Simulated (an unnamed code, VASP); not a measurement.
# One calculation of AlTlS3, two programs

INCAR

```
ALGO = Normal ; EDIFF = 1E-6
EDIFFG = -0.04 ; ENCUT = 600
GGA = PE ; IBRION = 2
ISIF = 3 ; ISMEAR = 0
LASPH = T ; LCHARG = F
LREAL = F ; LWAVE = F
NELM = 100 ; NSW = 90
PREC = Accurate ; SIGMA = 0.1
```

File KPOINTS:

```
k-points
0
Gamma
  6 6 2
```

Contents of POSCAR:

```
AlTlS3
1.0
    4.7540003600      0.0000000000      0.0000000000
   -2.3770001800      4.1170850800      0.0000000000
    0.0000000000      0.0000000000      7.5018285100
Al Tl S
1 1 3
Direct
    0.6666666700      0.3333333300      0.2250700000
    0.3333333300      0.6666666700      0.7796450300
    0.0000000000      0.0000000000      0.0044930000
    0.3333333300      0.6666666700      0.3649359900
    0.6666666700      0.3333333300      0.6258559800
```

Input for the unnamed code:

```yaml
crystal:
  lattice:
    - [4.75400036, 0.0, 0.0]
    - [-2.37700018, 4.11708508, 0.0]
    - [0.0, 0.0, 7.50182851]
  atoms:
    - { symbol: Al, position: [0.66666667, 0.33333333, 0.22507] }
    - { symbol: Tl, position: [0.33333333, 0.66666667, 0.77964503] }
    - { symbol: S, position: [0.0, 0.0, 0.004493] }
    - { symbol: S, position: [0.33333333, 0.66666667, 0.36493599] }
    - { symbol: S, position: [0.66666667, 0.33333333, 0.62585598] }
basis:
  ecutwfc: 420
kpoints:
  mp_grid: { grid: [6, 6, 2] }
hamiltonian:
  xc: pbe
scf:
  occupations: { method: gaussian, width: 0.1 }
  lower_state_search: "off"
output:
  forces: true
  stress: true
  eigenvalues: true
relax:
  adjacent_minimum: "off"
  f_tol: 0.04
  max_steps: 70
  cell: { stress_tol: 0.4 }
```

Change from the starting cell: species swapped into the Mg3BiSb type (P3m1, No. 156).

Alike in both runs: task relaxation of cell and atoms; functional PBE; k mesh 6 × 6 × 2; occupations gaussian, width 0.1 eV; no spin polarisation.

|  | VASP | unnamed code |
| --- | --- | --- |
| version | VASP 6.6.1 | unnamed code |
| potentials or method | VASP PAW PBE potentials, release 64 (Al, Tl_d, S), cutoff 600 eV | scalar-relativistic, plane waves, PAW |
| valence electrons in the cell | 34 | 34 |

|  | VASP | unnamed code | unnamed code less VASP |
| --- | --- | --- | --- |
| gap on the k mesh at the Fermi level, each at its own relaxed structure (eV) | 0.36 | 0.41 | +0.049 |
| relaxed volume (Å³/atom) | 23.06 | 23.84 | +0.782 |
| relaxed cell length with the largest relative difference (Å) | 9.654 | 9.978 | +0.3232 |

Spin-orbit coupling is off throughout. Noted on VASP's run: the volume moved by over 15 %.

Cost of the runs:

- unnamed code: 90 s of wall time on 1 thread of an Arm Neoverse V1, started by `dft run input.yaml --threads 1 --pin off --max-ram 2560MiB --backend cpu --events-out ev --progress --plain --runs-dir out`.

Each time is that of a single run on a shared host, so it is rough. The unnamed code's time covers its whole relaxation, of 18 steps. The unnamed code was a development build. These times show the scale of the cost.
